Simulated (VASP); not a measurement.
# BAs (F-43m) in VASP: relaxation of cell and atoms with LDA

Aim: the relaxation of cell and atoms of BAs with LDA.

Program: VASP 6.6.1. These are calculated values, not measurements. Logs are shortened: lines on timing, memory, paths and dates and some standing lists are left out, and cuts for length are marked.

### 1 The cell of the first run

The structure is cubic, space group F-43m (No. 216). The conventional cell has a = 4.780 Å, b = 4.780 Å, c = 4.780 Å, α = 90.00°, β = 90.00°, γ = 90.00°. Within 2.7 Å of B (site symmetry -43m) lie 4 As at 2.07 Å. Within 2.7 Å of As (site symmetry -43m) lie 4 B at 2.07 Å.

### 2 Relaxation of cell and atoms, LDA

Contents of INCAR:

```
SYSTEM = BAs
ALGO = Normal
EDIFF = 1E-7
EDIFFG = -0.002
ENCUT = 500
GGA = CA
GGA_COMPAT = .FALSE.
IBRION = 2
ISIF = 3
ISMEAR = 0
LASPH = .TRUE.
LCHARG = .FALSE.
LREAL = .FALSE.
LWAVE = .FALSE.
NELM = 120
NELMIN = 4
NSW = 80
PREC = Accurate
SIGMA = 0.01
```

Contents of KPOINTS:

```
k-points
0
G
  8 8 8
  0 0 0
```

Contents of POSCAR:

```
BAs
1.0
    0.0000000000      2.3900000000      2.3900000000
    2.3900000000      0.0000000000      2.3900000000
    2.3900000000      2.3900000000      0.0000000000
B As
1 1
Direct
    0.0000000000      0.0000000000      0.0000000000
    0.2500000000      0.2500000000      0.2500000000
```

Potentials or basis: VASP PAW LDA potentials, release 64 (B, As).

On the command line:

```
$ cat potpaw_LDA.64/B/POTCAR potpaw_LDA.64/As/POTCAR > POTCAR
$ mpirun -np 1 vasp_std > vasp.out
```

OUTCAR:

```text
SYSTEM = BAs
   EDIFF = 1E-7
   EDIFFG = -0.002
   ENCUT = 500
   GGA = CA
   IBRION = 2
   ISIF = 3
   ISMEAR = 0
   LASPH = .TRUE.
   LREAL = .FALSE.
   NELM = 120
   NELMIN = 4
   NSW = 80
   PREC = Accurate

 ion  position               nearest neighbor table
   1  0.000  0.000  0.000-   2 2.07   2 2.07   2 2.07   2 2.07
   2  0.250  0.250  0.250-   1 2.07   1 2.07   1 2.07   1 2.07

  LATTYP: Found a face centered cubic cell.
 ALAT       =     4.7800000000

  Lattice vectors:

 A1 = (   0.0000000000,   2.3900000000,   2.3900000000)
 A2 = (   2.3900000000,   0.0000000000,   2.3900000000)
 A3 = (   2.3900000000,   2.3900000000,   0.0000000000)

Analysis of symmetry for initial positions (statically):
=====================================================================
 Subroutine PRICEL returns:
 Original cell was already a primitive cell.

 Routine SETGRP: Setting up the symmetry group for a
 face centered cubic supercell.

 Subroutine GETGRP returns: Found 24 space group operations
 (whereof 24 operations were pure point group operations)
 out of a pool of 48 trial point group operations.

The static configuration has the point symmetry T_d .

Analysis of symmetry for dynamics (positions and initial velocities):
=====================================================================
 Subroutine PRICEL returns:
 Original cell was already a primitive cell.

 Routine SETGRP: Setting up the symmetry group for a
 face centered cubic supercell.

 Subroutine GETGRP returns: Found 24 space group operations
 (whereof 24 operations were pure point group operations)
 out of a pool of 48 trial point group operations.

The dynamic configuration has the point symmetry T_d .

 Subroutine INISYM returns: Found 24 space group operations
 (whereof 24 operations are pure point group operations),
 and found     1 'primitive' translations

----------------------------------------------------------------------------------------

                                     Primitive cell

  volume of cell :      27.3038

  direct lattice vectors                    reciprocal lattice vectors
     0.000000000  2.390000000  2.390000000    -0.209205021  0.209205021  0.209205021
     2.390000000  0.000000000  2.390000000     0.209205021 -0.209205021  0.209205021
     2.390000000  2.390000000  0.000000000     0.209205021  0.209205021 -0.209205021

  length of vectors
     3.379970414  3.379970414  3.379970414     0.362353725  0.362353725  0.362353725

  position of ions in fractional coordinates (direct lattice)
     0.000000000  0.000000000  0.000000000
     0.250000000  0.250000000  0.250000000

  ion indices of the primitive-cell ions
   primitive index   ion index
                 1           1
                 2           2

----------------------------------------------------------------------------------------

 KPOINTS: k-points

Automatic generation of k-mesh.
 Grid dimensions read from file:
 generate k-points for:    8    8    8

 Generating k-lattice:

  Cartesian coordinates                     Fractional coordinates (reciprocal lattice)
    -0.026150628  0.026150628  0.026150628     0.125000000  0.000000000  0.000000000
     0.026150628 -0.026150628  0.026150628     0.000000000  0.125000000  0.000000000
     0.026150628  0.026150628 -0.026150628     0.000000000  0.000000000  0.125000000

  Length of vectors
     0.045294216  0.045294216  0.045294216

  Shift w.r.t. Gamma in fractional coordinates (k-lattice)
     0.000000000  0.000000000  0.000000000

 Subroutine IBZKPT returns following result:
 ===========================================

 Found     29 irreducible k-points:

 Following reciprocal coordinates:
            Coordinates               Weight
  0.000000  0.000000  0.000000      1.000000
  0.125000  0.000000  0.000000      8.000000
  0.250000  0.000000  0.000000      8.000000
  0.375000  0.000000  0.000000      8.000000
  0.500000  0.000000  0.000000      4.000000
  0.125000  0.125000  0.000000      6.000000
[... 16 lines left out ...]
  0.500000  0.250000  0.125000     48.000000
 -0.375000  0.250000  0.125000     24.000000
 [... further k-points ...]
   k-points           NKPTS =     29   k-points in BZ     NKDIM =     29   number of bands    NBANDS=      8
   number of dos      NEDOS =    301   number of ions     NIONS =      2
   total plane-waves  NPLWV =  21952
   dimension x,y,z NGX =    28 NGY =   28 NGZ =   28
   dimension x,y,z NGXF=    56 NGYF=   56 NGZF=   56
   ions per type =               1   1
   NGX,Y,Z   is equivalent  to a cutoff of  13.77, 13.77, 13.77 a.u.
   NGXF,Y,Z  is equivalent  to a cutoff of  27.54, 27.54, 27.54 a.u.
 SYSTEM =  BAs
   PREC   = accura    normal or accurate (medium, high low for compatibility)
   ISTART =      0    job   : 0-new  1-cont  2-samecut
   ICHARG =      2    charge: 1-file 2-atom 10-const
   ISPIN  =      1    spin polarized calculation?
   LNONCOLLINEAR =      F non collinear calculations
   LSORBIT =      F    spin-orbit coupling
   LASPH  =      T    aspherical Exc in radial PAW
   ENCUT  =  500.0 eV  36.75 Ry    6.06 a.u.   6.16  6.16  6.16*2*pi/ulx,y,z
   NELM   =    120;   NELMIN=  4; NELMDL= -5     # of ELM steps
   EDIFF  = 0.1E-06   stopping-criterion for ELM
   LREAL  =      F    real-space projection
   EDIFFG = -.2E-02   stopping-criterion for IOM
   NSW    =     80    number of steps for IOM
   IBRION =      2    ionic relax: 0-MD 1-quasi-New 2-CG
   NFREE  =      1    steps in history (QN), initial steepest desc. (CG)
   ISIF   =      3    stress and relaxation
   ISYM   =      2    0-nonsym 1-usesym 2-fastsym
   POTIM  = 0.5000    time-step for ionic-motion
   TEBEG  =    0.0;   TEEND  =   0.0 temperature during run
   PSTRESS=    0.0 pullay stress
   NELECT =       8.0000    total number of electrons
   NUPDOWN=      -1.0000    fix difference up-down
   EMIN   =  10.00;   EMAX   =-10.00  energy-range for DOS
   EFERMI =   0.00;   METHOD = LEGACY
   ISMEAR =     0;   SIGMA  =   0.01  broadening in eV -4-tet -1-fermi 0-gaus
   EFERMI_NEDOS =   21; number of points for ismear=-14 and -15
   IALGO  =     38    algorithm
   IMIX   =      4    mixing-type and parameters
     AMIX     =   0.40;   BMIX     =  1.00
     AMIX_MAG =   1.60;   BMIX_MAG =  1.00
  volume/ion in A,a.u.               =      13.65        92.13
  Fermi-wavevector in a.u.,A,eV,Ry     =   1.087336  2.054766 16.086149  1.182299
  Thomas-Fermi vector in A             =   2.223493
   LORBIT       =      0    0 simple, 1 ext, 2 COOP (PROOUT), +10 PAW based schemes
   GGA     = CA    functional components
   LHFCALC =     F    Hartree Fock is set to
   AEXX    =    0.0000 exact exchange contribution
   IVDW    =     0    specifies the selected vdW correction
   LEPSILON=     F    determine dielectric tensor
   LRPA    =     F    only Hartree local field effects (RPA)
 conjugate gradient relaxation of ions
 non-spin polarized calculation
 Gauss-broadening in eV      SIGMA  =   0.01
  energy-cutoff  :      500.00
  volume of cell :       27.30
 maximum number of plane-waves:       702
 NGX is ok and might be reduce to    28

--------------------------------------- Ionic step        1  -------------------------------------------

 number of electron       8.0000000 magnetization

 Free energy of the ion-electron system (eV)
  ---------------------------------------------------
  ext. energy  EPLUGINS =         0.00000000
  ---------------------------------------------------
  free energy    TOTEN  =       -12.91742238 eV

  energy without entropy =      -12.91742238  energy(sigma->0) =      -12.91742238

------------------------ aborting loop because EDIFF is reached ----------------------------------------

  FORCE on cell =-STRESS in cart. coord.  units (eV):
  Direction    XX          YY          ZZ          XY          YZ          ZX
  --------------------------------------------------------------------------------------
  -------------------------------------------------------------------------------------
  Total       -0.5684985     -0.5684985     -0.5684985     -0.0000000     -0.0000000      0.0000000
  in kB      -33.3592454    -33.3592454    -33.3592454     -0.0000000     -0.0000000      0.0000000
  external PRESSURE =     -33.3592454 kB  Pullay stress =       0.0000000 kB
[... 57 lines left out ...]
  energy  without entropy=      -12.9203335597  energy(sigma->0) =      -12.92033356

--------------------------------------- Ionic step        3  -------------------------------------------

 number of electron       8.0000000 magnetization

 Free energy of the ion-electron system (eV)
  ---------------------------------------------------
  ext. energy  EPLUGINS =         0.00000000
  ---------------------------------------------------
  free energy    TOTEN  =       -12.92422347 eV

  energy without entropy =      -12.92422347  energy(sigma->0) =      -12.92422347

 E-fermi :   6.5311     XC(G=0): -10.8747

 val. band max:        6.4061462456   @ k =   0.0000   0.0000   0.0000
 cond. band min:       7.5245990126   @ k =   0.3750   0.3750   0.0000
 fundamental gap:      1.1184527670
 Fermi energy:         6.5310794372

 k-point     1 :       0.0000    0.0000    0.0000
  band No.  band energies     occupation
      1      -9.1702      2.00000
      2       6.4061      2.00000
      3       6.4061      2.00000
      4       6.4061      2.00000
      5       9.6834      0.00000
      6       9.6834      0.00000
      7       9.6834      0.00000
      8      11.3788      0.00000
[... 243 lines left out ...]
 k-point    24 :      -0.3750    0.2500    0.1250
  band No.  band energies     occupation
      1      -5.6548      2.00000
      2      -1.9719      2.00000
      3       1.7765      2.00000
      4       3.2588      2.00000
      5      10.3547      0.00000
      6      11.1951      0.00000
      7      13.9187      0.00000
      8      15.4783      0.00000

 [... further k-points ...]
[... 5 lines left out ...]
  --------------------------------------------------------------------------------------
  -------------------------------------------------------------------------------------
  Total       -0.0011131     -0.0011131     -0.0011131     -0.0000000      0.0000000     -0.0000000
  in kB       -0.0668833     -0.0668833     -0.0668833     -0.0000000      0.0000000     -0.0000000
  external PRESSURE =      -0.0668833 kB  Pullay stress =       0.0000000 kB
[... 17 lines left out ...]
  FREE ENERGIE OF THE ION-ELECTRON SYSTEM (eV)
  ---------------------------------------------------
  free  energy   TOTEN  =       -12.9242234692 eV

  energy  without entropy=      -12.9242234692  energy(sigma->0) =      -12.92422347

 reached required accuracy - stopping structural energy minimisation
```

Run time: 18 s. Hardware: 1 thread of Intel Xeon (Emerald Rapids), shared host; peak memory 0.15 GiB.

What came out:

| Item | Value |
| --- | --- |
| Free energy | -12.9242 eV |
| Relaxed volume | 13.33 Å³/atom |
| Relaxed cell | a = 3.353 Å, b = 3.353 Å, c = 3.353 Å, α = 60.00°, β = 60.00°, γ = 60.00° |
| Space group after relaxing (to 0.1 Å) | F-43m (No. 216) |
| Energy gained by relaxing | 3.4 meV/atom |
| Ionic steps | 3 |
| Pressure after relaxing | 0.0 GPa |
| Band gap on the k mesh | 1.12 eV (least direct gap 3.28 eV) |

The path:
```csv
step,energy change (eV),largest force (eV/Å),pressure (GPa),volume (Å³)
1,0.0000,0.0000,-3.34,27.30
2,-0.0029,0.0000,2.71,26.20
3,-0.0068,0.0000,-0.01,26.66
```

Final structure:
```yaml
crystal:
  lattice:
    - [0.00000, 2.37120, 2.37120]
    - [2.37120, 0.00000, 2.37120]
    - [2.37120, 2.37120, 0.00000]
  atoms:
    - { symbol: B, position: [0.00000, 0.00000, 0.00000] }
    - { symbol: As, position: [0.25000, 0.25000, 0.25000] }
```

Levels at points of the mesh, in eV from the valence-band top:
| k point | band 1 | band 2 | band 3 | band 4 | band 5 | band 6 | band 7 | band 8 |
| --- | --- | --- | --- | --- | --- | --- | --- | --- |
| (0.00, 0.00, 0.00) | -15.58 | 0.00 | 0.00 | 0.00 | 3.28 | 3.28 | 3.28 | 4.97 |
| (0.50, 0.00, 0.00) | -12.64 | -8.92 | -1.85 | -1.85 | 2.82 | 4.78 | 4.78 | 8.74 |
| (0.50, 0.50, 0.00) | -11.33 | -8.55 | -4.17 | -4.17 | 1.32 | 1.39 | 11.44 | 11.44 |

A k mesh can miss the band edges.
